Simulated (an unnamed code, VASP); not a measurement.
**One calculation of ZrTi3C4, two programs**

```
Zr Ti C
1.0
     3.13639   -4.42922    0.00000
     3.13639    4.42922    0.00000
     0.00000    0.00000    3.14868
Zr Ti C
1 3 4
Direct
  0.50000 0.50000 0.00000
  0.00000 0.00000 0.00000
  0.00000 0.50000 0.50000
  0.50000 0.00000 0.50000
  0.75573 0.24427 0.00000
  0.24427 0.75573 0.00000
  0.76136 0.76136 0.50000
  0.23864 0.23864 0.50000
```

Alike in both runs: functional PBE; k mesh 4 × 4 × 6; occupations gaussian, width 0.1 eV; no spin polarisation.

The unnamed code relaxed the structure, and its values are those at the end. VASP's run is a single point on that final structure, the one shown.

```csv
,VASP,unnamed code
version,VASP 6.6.1,unnamed code
potentials or method,"VASP PAW PBE potentials, release 64 (Zr_sv, Ti_sv, C)","scalar-relativistic, plane waves, PAW"
plane-wave cutoff (eV),520,420
valence electrons in the cell,64,64
```

```csv
,VASP,unnamed code,unnamed code less VASP
gap on the k mesh at the Fermi level (eV),none,none,-
pressure (GPa),0.0,-0.2,-0.25
rms of the force components (eV/Å),0.005,0.007,+0.0014
```

A gap of «none» marks a metal or a gap that the smearing closes. With one functional, cell and mesh, what is left measures potentials, basis and numerics.

Time and hardware:

|  | unnamed code | VASP |
| --- | --- | --- |
| wall time | 51 s | not given |
| run on | 1 thread | 1 core |
| processor | Arm Neoverse V1 | Intel Xeon Platinum 8375C (Ice Lake) |
| launch command | `dft run input.yaml --threads 1 --pin off --max-ram 2560MiB --backend cpu --events-out ev --progress --plain --runs-dir out` | `mpirun -np 1 vasp_std > vasp.out` |

Each time is that of a single run on a shared host, so it is rough. The unnamed code's time covers its whole relaxation, of 6 steps. The unnamed code was a development build.
